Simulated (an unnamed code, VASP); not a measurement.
# One calculation of ScTa3Os, two programs

```
Sc Ta Os
1.0
     3.81366    0.00000    0.00000
     0.00000    3.81366    0.00000
     0.00000    0.00000    3.81366
Sc Ta Os
1 3 1
Direct
  0.00000 0.00000 0.00000
  0.00000 0.50000 0.50000
  0.50000 0.00000 0.50000
  0.50000 0.50000 0.00000
  0.50000 0.50000 0.50000
```

Alike in both runs: task relaxation of cell and atoms; functional PBE; k mesh 4 × 4 × 4; occupations gaussian, width 0.1 eV; no spin polarisation.

```csv
,VASP,unnamed code
version,VASP 6.6.1,unnamed code
potentials or method,"VASP PAW PBE potentials, release 64 (Sc_sv, Ta_pv, Os), cutoff 600 eV","scalar-relativistic, plane waves, PAW"
valence electrons in the cell,52,66
```

VASP gave:

| Item | Value |
| --- | --- |
| gap on the k mesh at the Fermi level, each at its own relaxed structure (eV) | none |
| relaxed volume (Å³/atom) | 23.33 |
| relaxed cell length with the largest relative difference (Å) | 4.886 |

Q: Which values does the unnamed code return?

A: gap on the k mesh at the Fermi level, each at its own relaxed structure (eV): none; relaxed volume (Å³/atom): 23.30; relaxed cell length with the largest relative difference (Å): 4.884.

A gap of «none» marks a metal or a gap that the smearing closes. VASP's potentials hold 52 valence electrons a cell and the unnamed code's 66, so a difference there can come from the potentials and not from the codes.

The k mesh is coarse, so the values compare programs but aren't converged. Neither program's run includes spin-orbit coupling. Noted on VASP's run: the volume moved by over 15 %.

Time and hardware:

|  | VASP | unnamed code |
| --- | --- | --- |
| wall time | not given | 38 s |
| run on | 1 core | 1 thread |
| processor | Intel Xeon 6975P-C (Granite Rapids) | Intel Xeon Platinum 8259CL (Skylake/Cascade Lake) |
| launch command | `mpirun -np 1 vasp_std > vasp.out` | `dft run input.yaml --threads 1 --pin off --max-ram 2048MiB --backend cpu --events-out ev --progress --plain --runs-dir out` |

Each run was timed once on a shared host, so it is rough. The unnamed code's time covers its whole relaxation, of 11 steps. The unnamed code was a development build.
